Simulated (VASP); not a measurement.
Here is a VASP 6.6.1 calculation.

INCAR

```
SYSTEM = BAs
PREC = Accurate
ENCUT = 500
EDIFF = 1E-6
ISMEAR = -4
SIGMA = 0.05
LREAL = .FALSE.
LASPH = .TRUE.
NELM = 120
ALGO = Normal
ISIF = 2
LWAVE = .FALSE.
LCHARG = .FALSE.
GGA = PE
NBANDS = 26
GGA_COMPAT = .FALSE.
```

The input KPOINTS:

```
Automatic mesh
0
G
  6 6 6
  0 0 0
```

File POSCAR:

```
BAs
1.0
    4.8088223222      0.0000000000      0.0000000000
    0.0000000000     -4.8088223222      0.0000000000
    0.0000000000      0.0000000000     -4.8088223222
B As
4 4
Direct
    0.0000000000      0.0000000000      0.0000000000
    0.5000000000      0.5000000000      0.0000000000
    0.5000000000      0.0000000000      0.5000000000
    0.0000000000      0.5000000000      0.5000000000
    0.7500000000      0.7541590225      0.7500000000
    0.2500000000      0.2500000000      0.7500000000
    0.2500000000      0.7500000000      0.2500000000
    0.7500000000      0.2500000000      0.2500000000
```

Potentials or basis: VASP PAW PBE potentials, release 64 (B, As).

Command:

```sh
$ cat potpaw_PBE.64/B/POTCAR potpaw_PBE.64/As/POTCAR > POTCAR
$ mpirun -np 1 vasp_std > vasp.out
```

Question: Predict the pressure.

Answer: 0.7 GPa.

Question: Estimate the band gap on the k mesh.

Answer: 1.17 eV.

Stress tensor (GPa, compression positive):
```
 0.65  0.00 -0.20
 0.00  0.64  0.00
-0.20  0.00  0.65
```

A k mesh can miss the band edges.

Cost: the PBE single point behind this (8 atoms in its input) took 2.7 min (wall time) on one MPI rank of Intel Xeon 8259CL. The host was shared with other jobs.
